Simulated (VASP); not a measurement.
Runs of VASP 6.6.1 on Cu. The structure is that of space group Fm-3m (No. 225), or close to it. The cells are those of the table. 

```csv
task,level,cell,cutoff (eV),gap on the mesh (eV),pressure (GPa),relaxed volume (Å³/atom)
single point,PBE+D3(BJ),"a = 2.520 Å, angles 60.0°, 1 atom",600,none,0.7,-
single point,PBE,"a = 2.567 Å, angles 60.0°, 1 atom",600,none,0.7,-
relaxation of cell and atoms,r2SCAN+rVV10,"relaxed from a = 2.556 Å, angles 60.0°, 1 atom",660,none,0.0,(b)
relaxation of cell and atoms,PBE+D3(BJ),"relaxed from a = 2.556 Å, angles 60.0°, 1 atom",600,none,0.0,11.36
relaxation of cell and atoms,revPBE+D3(BJ),"relaxed from a = 2.556 Å, angles 60.0°, 1 atom",600,none,0.0,11.04
single point,r2SCAN+rVV10,"a = 2.519 Å, angles 60.0°, 1 atom",660,none,(a),-
single point,revPBE+D3(BJ),"a = 2.496 Å, angles 60.0°, 1 atom",600,none,0.8,-
relaxation of cell and atoms,PBE,"relaxed from a = 2.556 Å, angles 60.0°, 1 atom",600,none,0.0,12.01
```

Alike in all rows: potentials or basis VASP PAW PBE potentials, release 64 (Cu); no spin polarisation; k mesh 16 × 16 × 16; smearing methfessel-paxton 0.15 eV.

Fill in the values left out.

(a) 0.9; (b) 11.37.

Caveats: the PAW data sets were made with another functional, which shifts forces and pressure a little (at least some runs); the dispersion term is far too large for a dense solid, which distorts pressure and volume (at least some runs).

A gap of «none» marks levels without a gap at the run's occupations.

Run times: 8 timed runs behind this took 14 s to 3.3 min of wall time each (median 26 s), on one MPI rank of Intel Xeon Platinum 8488C (Sapphire Rapids). Among them: PBE single point, 14 s; revPBE+D3(BJ) single point, 14 s; PBE+D3(BJ) single point, 15 s; PBE cell relaxation, 25 s; PBE+D3(BJ) cell relaxation, 27 s; revPBE+D3(BJ) cell relaxation, 30 s. The times give a sense of scale, and aren't a controlled comparison. The hosts were shared with other jobs, which can slow a run.
